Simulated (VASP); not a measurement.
# PbS in VASP: notebook

PbS is run at these levels: PBE+D3(BJ); tasks: relaxation of the atoms, single point.

All numbers are computed with VASP 6.6.1; they aren't measurements. Logs are shortened: lines on timing, memory, paths and dates and some standing lists are left out, and cuts for length are marked.

## 1. The cell of the first run

The cell holds a slab with vacuum, 24 atoms: a = 8.392 Å, b = 8.392 Å, c = 21.934 Å, α = 90.00°, β = 90.00°, γ = 90.00°.

## 2. Relaxation of the atoms, PBE+D3(BJ)

File INCAR:

```
ALGO = Normal ; DIPOL = 0.5 0.5 0.500
EDIFF = 1E-7 ; EDIFFG = -0.03
ENCUT = 520 ; GGA = PE
IBRION = 2 ; IDIPOL = 3
ISIF = 2 ; ISMEAR = 0
IVDW = 12 ; LASPH = T
LCHARG = F ; LDIPOL = T
LREAL = Auto ; LWAVE = F
NELM = 80 ; NSW = 90
PREC = Accurate ; SIGMA = 0.05
```

File KPOINTS:

```
k-points
0
Gamma
  2 2 1
```

File POSCAR:

```
PbS
1.0
    8.3923151141      0.0000000000      0.0000000000
    0.0000000000      8.3923151141      0.0000000000
    0.0000000000      0.0000000000     21.9342629270
Pb S
12 12
Selective dynamics
Direct
    0.2500000000      0.2500000000      0.3647261833  F F F
    0.2500000000      0.7500000000      0.3647261833  F F F
    0.7500000000      0.2500000000      0.3647261833  F F F
    0.7500000000      0.7500000000      0.3647261833  F F F
    0.5000000000      0.5000000000      0.5000000000  T T T
    0.5000000000      0.0000000000      0.5000000000  T T T
    0.0000000000      0.5000000000      0.5000000000  T T T
    0.0000000000      0.0000000000      0.5000000000  T T T
    0.7500000000      0.7500000000      0.6352738167  T T T
    0.7500000000      0.2500000000      0.6352738167  T T T
    0.2500000000      0.7500000000      0.6352738167  T T T
    0.2500000000      0.2500000000      0.6352738167  T T T
    0.5000000000      0.5000000000      0.3647261833  F F F
    0.5000000000      0.0000000000      0.3647261833  F F F
    0.0000000000      0.5000000000      0.3647261833  F F F
    0.0000000000      0.0000000000      0.3647261833  F F F
    0.7500000000      0.7500000000      0.5000000000  T T T
    0.7500000000      0.2500000000      0.5000000000  T T T
    0.2500000000      0.7500000000      0.5000000000  T T T
    0.2500000000      0.2500000000      0.5000000000  T T T
    0.0000000000      0.0000000000      0.6352738167  T T T
    0.0000000000      0.5000000000      0.6352738167  T T T
    0.5000000000      0.0000000000      0.6352738167  T T T
    0.5000000000      0.5000000000      0.6352738167  T T T
```

Potentials or basis: VASP PAW PBE potentials, release 64 (Pb_d, S).

Launch:

```
$ cat potpaw_PBE.64/Pb_d/POTCAR potpaw_PBE.64/S/POTCAR > POTCAR
$ mpirun -np 4 vasp_std > vasp.out
```

OUTCAR:

```text
EDIFF = 1E-7
   EDIFFG = -0.03
   ENCUT = 520
   GGA = PE
   IBRION = 2
   ISIF = 2
   ISMEAR = 0
   IVDW = 12
   LASPH = T
   LREAL = Auto
   NELM = 80
   NSW = 90
   PREC = Accurate
 IVDW          = 12

 ion  position               nearest neighbor table
   1  0.250  0.250  0.365-  20 2.97  14 2.97  15 2.97  16 2.97  13 2.97
   2  0.250  0.750  0.365-  19 2.97  14 2.97  15 2.97  16 2.97  13 2.97
   3  0.750  0.250  0.365-  18 2.97  14 2.97  15 2.97  16 2.97  13 2.97
   4  0.750  0.750  0.365-  17 2.97  14 2.97  15 2.97  16 2.97  13 2.97
   5  0.500  0.500  0.500-  13 2.97  24 2.97  18 2.97  19 2.97  20 2.97  17 2.97
   6  0.500  0.000  0.500-  14 2.97  23 2.97  18 2.97  19 2.97  20 2.97  17 2.97
   7  0.000  0.500  0.500-  15 2.97  22 2.97  18 2.97  19 2.97  20 2.97  17 2.97
   8  0.000  0.000  0.500-  16 2.97  21 2.97  18 2.97  19 2.97  20 2.97  17 2.97
   9  0.750  0.750  0.635-  17 2.97  21 2.97  22 2.97  23 2.97  24 2.97
  10  0.750  0.250  0.635-  18 2.97  21 2.97  22 2.97  23 2.97  24 2.97
  11  0.250  0.750  0.635-  19 2.97  21 2.97  22 2.97  23 2.97  24 2.97
  12  0.250  0.250  0.635-  20 2.97  21 2.97  22 2.97  23 2.97  24 2.97
  13  0.500  0.500  0.365-   5 2.97   2 2.97   3 2.97   4 2.97   1 2.97
  14  0.500  0.000  0.365-   6 2.97   2 2.97   3 2.97   4 2.97   1 2.97
  15  0.000  0.500  0.365-   7 2.97   2 2.97   3 2.97   4 2.97   1 2.97
  16  0.000  0.000  0.365-   8 2.97   2 2.97   3 2.97   4 2.97   1 2.97
  17  0.750  0.750  0.500-   4 2.97   9 2.97   6 2.97   7 2.97   8 2.97   5 2.97
[... 14 lines left out ...]
 A1 = (   8.3923151141,   0.0000000000,   0.0000000000)
 A2 = (   0.0000000000,   8.3923151141,   0.0000000000)
 A3 = (   0.0000000000,   0.0000000000,  21.9342629270)

Analysis of symmetry for initial positions (statically):
=====================================================================
 Subroutine PRICEL returns following result:

  LATTYP: Found a simple tetragonal cell.
 ALAT       =     4.1961575571
 C/A-ratio  =     5.2272257723
[... 12 lines left out ...]
 Subroutine GETGRP returns: Found 16 space group operations
 (whereof 16 operations were pure point group operations)
 out of a pool of 16 trial point group operations.

The static configuration has the point symmetry D_4h.

Analysis of symmetry for dynamics (positions and initial velocities):
=====================================================================
 Subroutine PRICEL returns following result:

  LATTYP: Found a simple tetragonal cell.
 ALAT       =     4.1961575571
 C/A-ratio  =     5.2272257723
[... 12 lines left out ...]
 Subroutine GETGRP returns: Found 16 space group operations
 (whereof 16 operations were pure point group operations)
 out of a pool of 16 trial point group operations.

The dynamic configuration has the point symmetry D_4h.

Analysis of constrained symmetry for selective dynamics:
=====================================================================
 Subroutine PRICEL returns following result:

[... 145 lines left out ...]
--------------------------------------- Ionic step        1  -------------------------------------------

 number of electron     239.9999991 magnetization

 Free energy of the ion-electron system (eV)
  ---------------------------------------------------
  ext. energy  EPLUGINS =         0.00000000
  ---------------------------------------------------
  free energy    TOTEN  =      -102.95395450 eV

  energy without entropy =     -102.95395450  energy(sigma->0) =     -102.95395450

------------------------ aborting loop because EDIFF is reached ----------------------------------------

 Edisp (eV)   -6.23078

 E8    (eV) :    -2.9041
[... 365 lines left out ...]
 number of electron     240.0000014 magnetization

------------------------ aborting loop because EDIFF is reached ----------------------------------------

 vacuum level on the upper side and lower side of the slab       (xc-potential included)         0.052        -0.065

 Edisp (eV)   -6.34476

 E8    (eV) :    -2.9584

  FORCE on cell =-STRESS in cart. coord.  units (eV):
  Direction    XX          YY          ZZ          XY          YZ          ZX
  --------------------------------------------------------------------------------------
  -------------------------------------------------------------------------------------
  Total      -2.94630    -2.94630    -1.05281     0.00000     0.00000     0.00000
  in kB      -3.05563    -3.05563    -1.09188     0.00000     0.00000     0.00000
  external pressure =       -2.40 kB  Pullay stress =        0.00 kB
[... 39 lines left out ...]
  FREE ENERGIE OF THE ION-ELECTRON SYSTEM (eV)
  ---------------------------------------------------
  free  energy   TOTEN  =      -109.3624972507 eV

  energy  without entropy=     -109.3624972507  energy(sigma->0) =     -109.36249725

 dipolmoment           0.000000      0.000000     -0.000050 electrons x Angstroem

--------------------------------------- Ionic step        8  -------------------------------------------

 number of electron     240.0000006 magnetization

 dipolmoment           0.000000      0.000000      0.003627 electrons x Angstroem

 Free energy of the ion-electron system (eV)
  ---------------------------------------------------
  ext. energy  EPLUGINS =         0.00000000
  ---------------------------------------------------
  free energy    TOTEN  =      -103.01678199 eV

  energy without entropy =     -103.01678199  energy(sigma->0) =     -103.01678199

 E-fermi :  -0.1342     XC(G=0):  -4.4556

 val. band max:       -0.3929609251   @ k =   0.0000   0.0000   0.0000
 cond. band min:       0.6335800607   @ k =   0.0000   0.0000   0.0000
 fundamental gap:      1.0265409858
 Fermi energy:        -0.1342155654

 k-point     1 :       0.0000    0.0000    0.0000
  band No.  band energies     occupation
      1     -17.1860      2.00000
      2     -17.1579      2.00000
      3     -17.1457      2.00000
      4     -17.1457      2.00000
      5     -17.1433      2.00000
      6     -17.1273      2.00000
[... 394 lines left out ...]
    131       2.1188      0.00000
    132       2.1188      0.00000
 [bands above 132 left out]

------------------------ aborting loop because EDIFF is reached ----------------------------------------

 vacuum level on the upper side and lower side of the slab       (xc-potential included)        -0.001        -0.032

 Edisp (eV)   -6.35420

 E8    (eV) :    -2.9628

  FORCE on cell =-STRESS in cart. coord.  units (eV):
  Direction    XX          YY          ZZ          XY          YZ          ZX
  --------------------------------------------------------------------------------------
  -------------------------------------------------------------------------------------
  Total      -2.92968    -2.92968    -0.06091     0.00000     0.00000     0.00000
  in kB      -3.03840    -3.03840    -0.06317     0.00000     0.00000     0.00000
  external pressure =       -2.05 kB  Pullay stress =        0.00 kB
[... 39 lines left out ...]
  FREE ENERGIE OF THE ION-ELECTRON SYSTEM (eV)
  ---------------------------------------------------
  free  energy   TOTEN  =      -109.3709770292 eV

  energy  without entropy=     -109.3709770292  energy(sigma->0) =     -109.37097703

 reached required accuracy - stopping structural energy minimisation

 vacuum level on the upper side and lower side of the slab         3.988         3.969
```

CONTCAR:

```text
PbS
   1.00000000000000
     8.3923151141000005    0.0000000000000000    0.0000000000000000
     0.0000000000000000    8.3923151141000005    0.0000000000000000
     0.0000000000000000    0.0000000000000000   21.9342629269999989
  Pb              S
    12    12
Selective dynamics
Direct
     0.2500000000000000    0.2500000000000000    0.3647261833000002   F   F   F
     0.2500000000000000    0.7500000000000000    0.3647261833000002   F   F   F
     0.7500000000000000    0.2500000000000000    0.3647261833000002   F   F   F
     0.7500000000000000    0.7500000000000000    0.3647261833000002   F   F   F
     0.5000000000000000    0.5000000000000000    0.4953112648444977   T   T   T
     0.5000000000000000    0.0000000000000000    0.4953112648444977   T   T   T
     0.0000000000000000    0.5000000000000000    0.4953112648444977   T   T   T
     0.0000000000000000    0.0000000000000000    0.4953112648444977   T   T   T
     0.7500000000000000    0.7500000000000000    0.6265878460329491   T   T   T
     0.7500000000000000    0.2500000000000000    0.6265878460329491   T   T   T
     0.2500000000000000    0.7500000000000000    0.6265878460329491   T   T   T
     0.2500000000000000    0.2500000000000000    0.6265878460329491   T   T   T
     0.5000000000000000    0.5000000000000000    0.3647261833000002   F   F   F
     0.5000000000000000    0.0000000000000000    0.3647261833000002   F   F   F
     0.0000000000000000    0.5000000000000000    0.3647261833000002   F   F   F
     0.0000000000000000    0.0000000000000000    0.3647261833000002   F   F   F
     0.7500000000000000    0.7500000000000000    0.4953973513915122   T   T   T
[... 30 lines left out ...]
  0.00000000E+00  0.00000000E+00  0.00000000E+00
  0.00000000E+00  0.00000000E+00  0.00000000E+00
```

It took 35 min on 4 MPI ranks of Intel Xeon 6975P-C (Granite Rapids), shared host; peak memory 0.58 GiB.

What came out:

```yaml
Free_energy: -109.3710 eV
Energy_gained_by_relaxing: 7.8 meV/atom
Ionic_steps: 8
Band_gap_on_the_k_mesh: 1.03 eV
Dispersion_energy_per_atom: -0.265 eV
```

Step by step:
| step | energy change (eV) | largest force on free atoms (eV/Å) | pressure (GPa) |
| --- | --- | --- | --- |
| 1 | 0.0000 | 0.2475 | -0.64 |
| 2 | -0.0206 | 0.2284 | -0.62 |
| 3 | -0.0732 | 0.1736 | -0.55 |
| 4 | -0.1285 | 0.1519 | -0.37 |
| 5 | -0.1297 | 0.1713 | -0.33 |
| 6 | -0.1514 | 0.1308 | -0.32 |
| 7 | -0.1778 | 0.1499 | -0.24 |
| 8 | -0.1862 | 0.0286 | -0.20 |

Final structure:
```xyz
24
Lattice="8.3923 0.0000 0.0000 0.0000 8.3923 0.0000 0.0000 0.0000 21.9343" Properties=species:S:1:pos:R:3 pbc="T T T"
Pb    2.0981    2.0981    8.0000
Pb    2.0981    6.2942    8.0000
Pb    6.2942    2.0981    8.0000
Pb    6.2942    6.2942    8.0000
Pb    4.1962    4.1962   10.8643
Pb    4.1962    0.0000   10.8643
Pb    0.0000    4.1962   10.8643
Pb    0.0000    0.0000   10.8643
Pb    6.2942    6.2942   13.7437
Pb    6.2942    2.0981   13.7437
Pb    2.0981    6.2942   13.7437
Pb    2.0981    2.0981   13.7437
S     4.1962    4.1962    8.0000
S     4.1962    0.0000    8.0000
S     0.0000    4.1962    8.0000
S     0.0000    0.0000    8.0000
S     6.2942    6.2942   10.8662
S     6.2942    2.0981   10.8662
S     2.0981    6.2942   10.8662
S     2.0981    2.0981   10.8662
S     0.0000    0.0000   13.7435
S     0.0000    4.1962   13.7435
S     4.1962    0.0000   13.7435
S     4.1962    4.1962   13.7435
```

Caveat: spin-orbit coupling is left out, which moves the levels of the heavy elements.

## 3. Single point, PBE+D3(BJ)

File INCAR:

```
PREC     = Accurate       # precision mode
ENCUT    = 520            # plane-wave cutoff, eV
EDIFF    = 1E-6           # SCF threshold, eV
ISMEAR   = 0              # smearing method
SIGMA    = 0.05           # smearing width, eV
LREAL    = Auto         
LASPH    = True           # aspherical terms in the spheres
NELM     = 60             # most SCF steps
ALGO     = Normal         # electronic algorithm
ISIF     = 2              # what is computed and relaxed
LWAVE    = False          # write WAVECAR
LCHARG   = False          # write CHGCAR
LDIPOL   = True         
IDIPOL   = 3            
DIPOL    = 0.5 0.5 0.496
GGA      = PE             # functional
IVDW     = 12             # dispersion correction
NBANDS   = 138            # bands
```

File KPOINTS:

```
Automatic mesh
0
Gamma
  2 2 1
```

File POSCAR:

```
PbS
1.0
    8.3923151141      0.0000000000      0.0000000000
    0.0000000000      8.3923151141      0.0000000000
    0.0000000000      0.0000000000     21.9342629270
Pb S
12 12
Direct
    0.2500000000      0.2500000000      0.3647261833
    0.2500000000      0.7500000000      0.3647261833
    0.7500000000      0.2500000000      0.3647261833
    0.7500000000      0.7500000000      0.3647261833
    0.5000000000      0.5000000000      0.4960521793
    0.5000000000      0.0000000000      0.4960521793
    0.0000000000      0.5000000000      0.4960521793
    0.0000000000      0.0000000000      0.4960521793
    0.7500000000      0.7500000000      0.6264041453
    0.7500000000      0.2500000000      0.6264041453
    0.2500000000      0.7500000000      0.6264041453
    0.2500000000      0.2500000000      0.6264041453
    0.5000000000      0.5000000000      0.3647261833
    0.5000000000      0.0000000000      0.3647261833
    0.0000000000      0.5000000000      0.3647261833
    0.0000000000      0.0000000000      0.3647261833
    0.7500000000      0.7500000000      0.4958837571
    0.7500000000      0.2500000000      0.4958837571
    0.2500000000      0.7500000000      0.4958837571
    0.2500000000      0.2500000000      0.4958837571
    0.0000000000      0.0000000000      0.6271818161
    0.0000000000      0.5000000000      0.6271818161
    0.5000000000      0.0000000000      0.6271818161
    0.5000000000      0.5000000000      0.6271818161
```

Potentials or basis: VASP PAW PBE potentials, release 64 (Pb_d, S).

Launch:

```
$ cat potpaw_PBE.64/Pb_d/POTCAR potpaw_PBE.64/S/POTCAR > POTCAR
$ mpirun -np 1 vasp_std > vasp.out
```

Run time: 35 min. Hardware: 1 thread of Oxide Virtual Turin-like, shared host; peak memory 1.3 GiB.

The run converged. Its results:

| Quantity | Value |
| --- | --- |
| Free energy | -109.3725 eV |
| Largest force | 0.036 eV/Å |
| Band gap on the k mesh | 1.01 eV |
| Dispersion energy per atom | -0.265 eV |

Forces on the atoms (eV/Å):
```
Pb   0.000  0.000  0.036
Pb   0.000  0.000  0.036
Pb   0.000  0.000  0.036
Pb   0.000  0.000  0.036
Pb   0.000  0.000 -0.005
Pb   0.000  0.000 -0.005
Pb   0.000  0.000 -0.005
Pb   0.000  0.000 -0.005
Pb   0.000  0.000  0.001
Pb   0.000  0.000  0.001
Pb   0.000  0.000  0.001
Pb   0.000  0.000  0.001
S    0.000  0.000 -0.013
S    0.000  0.000 -0.013
S    0.000  0.000 -0.013
S    0.000  0.000 -0.013
S    0.000  0.000 -0.023
S    0.000  0.000 -0.023
S    0.000  0.000 -0.023
S    0.000  0.000 -0.023
S    0.000  0.000  0.004
S    0.000  0.000  0.004
S    0.000  0.000  0.004
S    0.000  0.000  0.004
```

Levels at points of the mesh, in eV from the valence-band top:
| k point | band 116 | band 117 | band 118 | band 119 | band 120 | band 121 | band 122 | band 123 | band 124 | band 125 |
| --- | --- | --- | --- | --- | --- | --- | --- | --- | --- | --- |
| (0.00, 0.00, 0.00) | -0.30 | -0.02 | -0.02 | 0.00 | 0.00 | 1.01 | 1.01 | 1.14 | 1.14 | 1.67 |
| (0.50, 0.00, 0.00) | -1.15 | -0.81 | -0.81 | -0.64 | -0.64 | 1.61 | 1.61 | 1.83 | 1.83 | 2.62 |
| (0.50, 0.50, 0.00) | -0.67 | -0.52 | -0.52 | -0.52 | -0.52 | 1.76 | 1.76 | 1.76 | 1.76 | 2.11 |

Caveat: spin-orbit coupling is left out, which moves the levels of the heavy elements.
